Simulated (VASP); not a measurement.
# TiCo2 (Fd-3m) in VASP: single point with r2SCAN

Aim: the single point of TiCo2 with r2SCAN.

Program: VASP 6.6.1. These are calculated values, not measurements. Logs are shortened: lines on timing, memory, paths and dates and some standing lists are left out, and cuts for length are marked.

**1. The cell of the first run**

It takes space group Fd-3m (No. 227, cubic). Conventional cell: a = 6.687 Å, b = 6.687 Å, c = 6.687 Å, α = 90.00°, β = 90.00°, γ = 90.00°. Within 3.7 Å of Ti (site symmetry -43m) lie 12 Co at 2.77 Å and 4 Ti at 2.90 Å. Co (site symmetry -3m) has 6 Co at 2.36 Å and 6 Ti at 2.77 Å within 3.1 Å.

**2. Single point, r2SCAN, collinear spin, ferrimagnetic start**

Contents of POSCAR:

```
TiCo2
1.0
    0.0000000000      3.3436872424      3.3436872424
    3.3436872424      0.0000000000      3.3436872424
    3.3436872424      3.3436872424      0.0000000000
Ti Co
2 4
Direct
    0.5000000000      0.5000000000      0.5000000000
    0.7500000000      0.7500000000      0.7500000000
    0.1250000000      0.1250000000      0.1250000000
    0.6250000000      0.1250000000      0.1250000000
    0.1250000000      0.1250000000      0.6250000000
    0.1250000000      0.6250000000      0.1250000000
```

Contents of INCAR.step1:

```
  PREC = Accurate
  ENCUT = 660
  ISMEAR = 0
  SIGMA = 0.1
  LREAL = False
  LASPH = True
  NELM = 200
  ISPIN = 2
  MAGMOM = -0.71 -0.71 1.69 1.69 1.69 1.69
  LMAXMIX = 4
  NBANDS = 43
  GGA = PE
  ALGO = Normal
  EDIFF = 1E-5
  LWAVE = True
  LCHARG = False
  GGA_COMPAT = False
```

Contents of INCAR.step2:

```
  PREC = Accurate
  ENCUT = 660
  EDIFF = 1E-6
  ISMEAR = 0
  SIGMA = 0.1
  LREAL = False
  LASPH = True
  NELM = 200
  ALGO = Normal
  ISIF = 2
  LWAVE = False
  LCHARG = True
  ISPIN = 2
  MAGMOM = -0.71 -0.71 1.69 1.69 1.69 1.69
  LORBIT = 11
  LMAXMIX = 4
  METAGGA = R2SCAN
  LMIXTAU = True
  LELF = True
  LVHAR = True
  NBANDS = 43
  ISTART = 1
  GGA_COMPAT = False
```

Contents of KPOINTS:

```
Automatic mesh
0
Gamma
  10 10 10
```

Potentials or basis: VASP PAW PBE potentials, release 64 (Ti_sv, Co).

The run is started by

```
$ cat potpaw_PBE.64/Ti_sv/POTCAR potpaw_PBE.64/Co/POTCAR > POTCAR
$ cp INCAR.step1 INCAR
$ mpirun -np 1 vasp_std > vasp.out
$ cp INCAR.step2 INCAR
$ mpirun -np 1 vasp_std > vasp.out
```

OUTCAR:

```text
PREC = Accurate
   ENCUT = 660
   EDIFF = 1E-6
   ISMEAR = 0
   LREAL = False
   LASPH = True
   NELM = 200
   ISIF = 2
   ISPIN = 2
   LORBIT = 11
   METAGGA = R2SCAN
   ISTART = 1

 ion  position               nearest neighbor table
   1  0.500  0.500  0.500-   3 2.77   5 2.77   6 2.77   3 2.77   4 2.77   5 2.77   3 2.77   4 2.77
                             6 2.77   4 2.77   5 2.77   6 2.77   2 2.90   2 2.90   2 2.90   2 2.90
   2  0.750  0.750  0.750-   4 2.77   5 2.77   6 2.77   3 2.77   4 2.77   6 2.77   3 2.77   4 2.77
                             5 2.77   3 2.77   5 2.77   6 2.77   1 2.90   1 2.90   1 2.90   1 2.90
   3  0.125  0.125  0.125-   4 2.36   5 2.36   6 2.36   5 2.36   6 2.36   4 2.36   1 2.77   2 2.77
                             1 2.77   2 2.77   1 2.77   2 2.77
   4  0.625  0.125  0.125-   3 2.36   5 2.36   6 2.36   3 2.36   5 2.36   6 2.36   2 2.77   1 2.77
                             1 2.77   2 2.77   2 2.77   1 2.77
   5  0.125  0.125  0.625-   3 2.36   3 2.36   4 2.36   6 2.36   6 2.36   4 2.36   1 2.77   2 2.77
                             1 2.77   2 2.77   1 2.77   2 2.77
   6  0.125  0.625  0.125-   3 2.36   5 2.36   3 2.36   4 2.36   5 2.36   4 2.36   2 2.77   1 2.77
                             2 2.77   2 2.77   1 2.77   1 2.77

  LATTYP: Found a face centered cubic cell.
 ALAT       =     6.6873744848

  Lattice vectors:

 A1 = (   0.0000000000,   3.3436872424,   3.3436872424)
 A2 = (   3.3436872424,   0.0000000000,   3.3436872424)
 A3 = (   3.3436872424,   3.3436872424,   0.0000000000)

Analysis of symmetry for initial positions (statically):
=====================================================================
 Subroutine PRICEL returns:
 Original cell was already a primitive cell.

 Routine SETGRP: Setting up the symmetry group for a
 face centered cubic supercell.

 Subroutine GETGRP returns: Found 48 space group operations
 (whereof 24 operations were pure point group operations)
 out of a pool of 48 trial point group operations.

The static configuration has the point symmetry T_d .
 The point group associated with its full space group is O_h .

Analysis of symmetry for dynamics (positions and initial velocities):
=====================================================================
 Subroutine PRICEL returns:
 Original cell was already a primitive cell.

 Routine SETGRP: Setting up the symmetry group for a
 face centered cubic supercell.

 Subroutine GETGRP returns: Found 48 space group operations
 (whereof 24 operations were pure point group operations)
 out of a pool of 48 trial point group operations.

The dynamic configuration has the point symmetry T_d .
 The point group associated with its full space group is O_h .

Analysis of structural, dynamic, and magnetic symmetry:
=====================================================================
 Subroutine PRICEL returns:
 Original cell was already a primitive cell.

 Routine SETGRP: Setting up the symmetry group for a
 face centered cubic supercell.

 Subroutine GETGRP returns: Found 48 space group operations
 (whereof 24 operations were pure point group operations)
 out of a pool of 48 trial point group operations.

The overall configuration has the point symmetry T_d .
 The point group associated with its full space group is O_h .

 Subroutine INISYM returns: Found 48 space group operations
 (whereof 24 operations are pure point group operations),
 and found     1 'primitive' translations

----------------------------------------------------------------------------------------

                                     Primitive cell

  volume of cell :      74.7665

  direct lattice vectors                    reciprocal lattice vectors
     0.000000000  3.343687242  3.343687242    -0.149535517  0.149535517  0.149535517
     3.343687242  0.000000000  3.343687242     0.149535517 -0.149535517  0.149535517
     3.343687242  3.343687242  0.000000000     0.149535517  0.149535517 -0.149535517

  length of vectors
     4.728687847  4.728687847  4.728687847     0.259003113  0.259003113  0.259003113

  position of ions in fractional coordinates (direct lattice)
     0.500000000  0.500000000  0.500000000
     0.750000000  0.750000000  0.750000000
     0.125000000  0.125000000  0.125000000
     0.625000000  0.125000000  0.125000000
     0.125000000  0.125000000  0.625000000
     0.125000000  0.625000000  0.125000000

  ion indices of the primitive-cell ions
   primitive index   ion index
                 1           1
                 2           2
                 3           3
                 4           4
                 5           5
                 6           6

----------------------------------------------------------------------------------------

 KPOINTS: Automatic mesh

Automatic generation of k-mesh.
 Grid dimensions read from file:
 generate k-points for:   10   10   10

 Generating k-lattice:

  Cartesian coordinates                     Fractional coordinates (reciprocal lattice)
    -0.014953552  0.014953552  0.014953552     0.100000000  0.000000000  0.000000000
     0.014953552 -0.014953552  0.014953552     0.000000000  0.100000000  0.000000000
     0.014953552  0.014953552 -0.014953552     0.000000000  0.000000000  0.100000000

  Length of vectors
     0.025900311  0.025900311  0.025900311

  Shift w.r.t. Gamma in fractional coordinates (k-lattice)
     0.000000000  0.000000000  0.000000000

 Subroutine IBZKPT returns following result:
 ===========================================

 Found     47 irreducible k-points:

 Following reciprocal coordinates:
            Coordinates               Weight
  0.000000  0.000000  0.000000      1.000000
  0.100000  0.000000  0.000000      8.000000
  0.200000  0.000000  0.000000      8.000000
  0.300000  0.000000  0.000000      8.000000
  0.400000  0.000000  0.000000      8.000000
  0.500000  0.000000  0.000000      4.000000
[... 16 lines left out ...]
  0.300000  0.300000  0.000000      6.000000
  0.400000  0.300000  0.000000     24.000000
 [... further k-points ...]
   k-points           NKPTS =     47   k-points in BZ     NKDIM =     47   number of bands    NBANDS=     43
   number of dos      NEDOS =    301   number of ions     NIONS =      6
   total plane-waves  NPLWV =  64000
   dimension x,y,z NGX =    40 NGY =   40 NGZ =   40
   dimension x,y,z NGXF=    80 NGYF=   80 NGZF=   80
   ions per type =               2   4
   NGX,Y,Z   is equivalent  to a cutoff of  14.06, 14.06, 14.06 a.u.
   NGXF,Y,Z  is equivalent  to a cutoff of  28.13, 28.13, 28.13 a.u.
 SYSTEM =  unknown system
   PREC   = accura    normal or accurate (medium, high low for compatibility)
   ISTART =      1    job   : 0-new  1-cont  2-samecut
   ICHARG =      0    charge: 1-file 2-atom 10-const
   ISPIN  =      2    spin polarized calculation?
   LNONCOLLINEAR =      F non collinear calculations
   LSORBIT =      F    spin-orbit coupling
   LASPH  =      T    aspherical Exc in radial PAW
   ENCUT  =  660.0 eV  48.51 Ry    6.96 a.u.   9.91  9.91  9.91*2*pi/ulx,y,z
   NELM   =    200;   NELMIN=  2; NELMDL=  0     # of ELM steps
   EDIFF  = 0.1E-05   stopping-criterion for ELM
   LREAL  =      F    real-space projection
[... 7 lines left out ...]
   TEBEG  =    0.0;   TEEND  =   0.0 temperature during run
   PSTRESS=    0.0 pullay stress
   NELECT =      60.0000    total number of electrons
   NUPDOWN=      -1.0000    fix difference up-down
   EMIN   =  10.00;   EMAX   =-10.00  energy-range for DOS
   EFERMI =   0.00;   METHOD = LEGACY
   ISMEAR =     0;   SIGMA  =   0.10  broadening in eV -4-tet -1-fermi 0-gaus
   EFERMI_NEDOS =   21; number of points for ismear=-14 and -15
   IALGO  =     38    algorithm
   IMIX   =      4    mixing-type and parameters
     AMIX     =   0.40;   BMIX     =  1.00
     AMIX_MAG =   1.60;   BMIX_MAG =  1.00
  volume/ion in A,a.u.               =      12.46        84.09
  Fermi-wavevector in a.u.,A,eV,Ry     =   1.521328  2.874894 31.489864  2.314440
  Thomas-Fermi vector in A             =   2.630058
   LORBIT       =     11    0 simple, 1 ext, 2 COOP (PROOUT), +10 PAW based schemes
   METAGGA = R2SCAN    functional components
   LHFCALC =     F    Hartree Fock is set to
   AEXX    =    0.0000 exact exchange contribution
   IVDW    =     0    specifies the selected vdW correction
   LEPSILON=     F    determine dielectric tensor
   LRPA    =     F    only Hartree local field effects (RPA)
 spin polarized calculation
 Gauss-broadening in eV      SIGMA  =   0.10
  energy-cutoff  :      660.00
  volume of cell :       74.77
 maximum number of plane-waves:      2900
   NGX = 19   NGY = 19   NGZ = 19

 number of electron      59.9999990 magnetization       4.0621690

 Free energy of the ion-electron system (eV)
  ---------------------------------------------------
  ext. energy  EPLUGINS =         0.00000000
  ---------------------------------------------------
  free energy    TOTEN  =       -80.22122578 eV

  energy without entropy =      -80.19963840  energy(sigma->0) =      -80.21043209

 E-fermi :  10.1860     XC(G=0): -13.9444

 val. band max:       10.1832979710   @ k =   0.5000   0.0000   0.0000
 cond. band min:      10.1892695269   @ k =  -0.2000   0.2000   0.0000
 fundamental gap:      0.0059715559
 Fermi energy:        10.1859522565

 spin component 1

 k-point     1 :       0.0000    0.0000    0.0000
  band No.  band energies     occupation
      1     -49.0712      1.00000
      2     -48.9870      1.00000
      3     -24.3215      1.00000
      4     -24.3215      1.00000
      5     -24.3215      1.00000
      6     -24.1358      1.00000
[... 34 lines left out ...]
     41      15.9840      0.00000
     42      15.9840      0.00000
[... 994 lines left out ...]
      2     -49.0104      1.00000
      3     -24.3573      1.00000
      4     -24.3552      1.00000
      5     -24.2721      1.00000
      6     -24.1891      1.00000
[... 34 lines left out ...]
     41      13.3718      0.00000
     42      13.4288      0.00000

 [... further k-points ...]

 spin component 2

 k-point     1 :       0.0000    0.0000    0.0000
  band No.  band energies     occupation
      1     -49.8067      1.00000
      2     -49.7181      1.00000
      3     -25.0672      1.00000
      4     -25.0672      1.00000
      5     -25.0672      1.00000
      6     -24.8720      1.00000
[... 34 lines left out ...]
     41      15.4091      0.00000
     42      15.4091      0.00000
[... 994 lines left out ...]
      2     -49.7427      1.00000
      3     -25.1042      1.00000
      4     -25.1020      1.00000
      5     -25.0154      1.00000
      6     -24.9281      1.00000
[... 34 lines left out ...]
     41      13.1309      0.00000
     42      13.1567      0.00000

 [... further k-points ...]

 [bands above 42 left out]

------------------------ aborting loop because EDIFF is reached ----------------------------------------

  FORCE on cell =-STRESS in cart. coord.  units (eV):
  Direction    XX          YY          ZZ          XY          YZ          ZX
  --------------------------------------------------------------------------------------
  -------------------------------------------------------------------------------------
  Total       -0.0133462     -0.0133462     -0.0133462      0.0000000      0.0000000      0.0000000
  in kB       -0.2859973     -0.2859973     -0.2859973      0.0000000      0.0000000      0.0000000
  external PRESSURE =      -0.2859973 kB  Pullay stress =       0.0000000 kB

 VOLUME and BASIS-vectors are now :
 -----------------------------------------------------------------------------
  energy-cutoff  :      660.00
  volume of cell :       74.77
      direct lattice vectors                 reciprocal lattice vectors
     0.000000000  3.343687242  3.343687242    -0.149535517  0.149535517  0.149535517
     3.343687242  0.000000000  3.343687242     0.149535517 -0.149535517  0.149535517
     3.343687242  3.343687242  0.000000000     0.149535517  0.149535517 -0.149535517

 POSITION                                       TOTAL-FORCE (eV/Angst)
 -----------------------------------------------------------------------------------
      3.34369      3.34369      3.34369        -0.000000     -0.000000     -0.000000
      5.01553      5.01553      5.01553         0.000000      0.000000      0.000000
      0.83592      0.83592      0.83592         0.000000     -0.000000      0.000000
      0.83592      2.50777      2.50777         0.000000     -0.000000      0.000000
      2.50777      2.50777      0.83592         0.000000     -0.000000      0.000000
      2.50777      0.83592      2.50777         0.000000     -0.000000      0.000000
 -----------------------------------------------------------------------------------
    total drift:                                0.000000     -0.000000      0.000000

  FREE ENERGIE OF THE ION-ELECTRON SYSTEM (eV)
  ---------------------------------------------------
  free  energy   TOTEN  =       -80.2212257831 eV

  energy  without entropy=      -80.1996384033  energy(sigma->0) =      -80.21043209

 total charge

# of ion       s       p       d       tot
------------------------------------------
    1        2.226   6.158   1.781  10.165
    2        2.226   6.158   1.781  10.165
    3        0.563   0.622   7.233   8.419
    4        0.563   0.622   7.233   8.419
    5        0.563   0.622   7.233   8.419
    6        0.563   0.622   7.233   8.419
--------------------------------------------------
tot          6.705  14.806  32.495  54.007

 magnetization (x)

# of ion       s       p       d       tot
------------------------------------------
    1       -0.008  -0.045  -0.584  -0.638
    2       -0.008  -0.045  -0.584  -0.638
    3        0.009  -0.033   1.508   1.484
    4        0.009  -0.033   1.508   1.484
    5        0.009  -0.033   1.508   1.484
    6        0.009  -0.033   1.508   1.484
--------------------------------------------------
tot          0.020  -0.222   4.864   4.663
```

Wall time 79 min (1 thread of Oxide Virtual Turin-like, shared host); peak memory 0.5 GiB.

Results:

```
Free energy                                           : -80.2212 eV
Pressure                                              : 0.0 GPa
Net moment                                            : 4.06 μB per cell
Site moments                                          : Ti -0.64; Co +1.48 μB
Valence electrons inside the program's atomic spheres : Ti 10.16; Co 8.42
```

Caveat: the PAW data sets were made with another functional, which shifts forces and pressure a little.
